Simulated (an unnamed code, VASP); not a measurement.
One calculation of Sb, two programs

```
Sb
1.0
     2.17060    1.25320    3.87109
    -2.17060    1.25320    3.87109
     0.00000   -2.50640    3.87109
Sb
2
Cartesian
  0.0000 0.0000 2.6862
  0.0000 0.0000 8.9271
```

Alike in both runs: functional r2SCAN; k mesh 9 × 9 × 9; occupations fermi-dirac, width 0.1 eV; no spin polarisation.

The unnamed code relaxed the structure, and its values are those at the end. VASP's run is a single point on that final structure, the one shown.

|  | VASP | unnamed code |
| --- | --- | --- |
| version | VASP 6.6.1 | unnamed code |
| potentials or method | VASP PAW PBE potentials, release 64 (Sb_d_GW) | plane waves (500 eV) with PAW, scalar-relativistic |
| plane-wave cutoff (eV) | 550 | 500 |
| valence electrons in the cell | 30 | 30 |

|  | VASP | unnamed code | unnamed code less VASP |
| --- | --- | --- | --- |
| pressure (GPa) | 0.0 | 0.0 | +0.04 |
| rms of the force components (eV/Å) | 0.010 | 0.000 | -0.0097 |

VASP's potentials were made for PBE, not for r2SCAN.

Spin-orbit coupling is off throughout.
